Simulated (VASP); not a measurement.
Here is a VASP 6.6.1 calculation.

Contents of INCAR:

```
PREC = Accurate
ENCUT = 1000
EDIFF = 1E-6
ISMEAR = 0
SIGMA = 0.05
LREAL = Auto
LASPH = True
NELM = 120
ALGO = Normal
ISIF = 2
LWAVE = False
LCHARG = False
NBANDS = 57
GGA_COMPAT = False
NELMDL = -8
```

KPOINTS

```
regular mesh
0
Gamma
  2 2 1
```

The input POSCAR:

```
C19O
1.0
    7.3980000000      0.0000000000      0.0000000000
   -3.6990000000      6.4068560000      0.0000000000
    0.0000000000      0.0000000000     12.0000000000
C O
19 1
Direct
    0.0111289400      0.0039396859      0.0703036667
    0.2320361868      0.1143965152      0.0700615000
    0.0111868488      0.3352304157      0.0704202500
    0.2319769905      0.4456179443      0.0704428333
    0.0090757741      0.6685357061      0.0701305833
    0.2340276012      0.7810433074      0.0697127500
    0.3444443700      0.0018644090      0.0695174167
    0.5653331767      0.1123365345      0.0699584167
    0.3424393506      0.3352193338      0.0703747500
    0.5674220191      0.4476748034      0.0703912500
    0.3444252786      0.6706083296      0.0702901667
    0.5653570053      0.7810603204      0.0704536667
    0.6757653545      0.0018889140      0.0703348333
    0.9007486027      0.1143933936      0.0704580000
    0.6778028091      0.3372641745      0.0702361667
    0.8986611188      0.4476936894      0.0703444167
    0.6778385534      0.6685367987      0.0704905000
    0.8986421269      0.7789603824      0.0702920833
    0.4763285120      1.0041544558      0.3174738333
    0.3528171278      0.8360159804      0.3306043333
```

Potentials or basis: VASP PAW LDA potentials, release 64 (C_h, O_h).

Run with:

```sh
$ cat potpaw_LDA.64/C_h/POTCAR potpaw_LDA.64/O_h/POTCAR > POTCAR
$ mpirun -np 1 vasp_std > vasp.out
```

Task: Estimate the largest force.

Result: 0.229 eV/Å.

Task: Estimate the band gap on the k mesh.

Result: 0.21 eV.

Forces in eV/Å, atoms in the order of the input:
```
C   -0.014 -0.003  0.000
C    0.001  0.010  0.000
C   -0.001  0.013  0.000
C   -0.014  0.003  0.000
C    0.010 -0.012  0.000
C   -0.001 -0.015  0.001
C    0.012  0.015  0.000
C   -0.029  0.003  0.001
C    0.007 -0.008  0.000
C    0.003 -0.012  0.000
C   -0.011 -0.004  0.000
C    0.005  0.007  0.000
C    0.018 -0.012  0.000
C    0.002 -0.013  0.001
C   -0.008  0.000  0.000
C    0.007  0.008  0.001
C    0.006  0.012  0.000
C   -0.015  0.002  0.000
C    0.060  0.219 -0.032
O   -0.040 -0.211  0.026
```

Caveat: the k points lie up to 0.49 Å⁻¹ apart; there is no dipole correction, which matters where the two faces differ.

Time and hardware: the LDA single point behind this (20 atoms in its input) took 25 min on one MPI rank of Intel Xeon Platinum 8259CL (Skylake/Cascade Lake). The host was shared, so the time is rough.
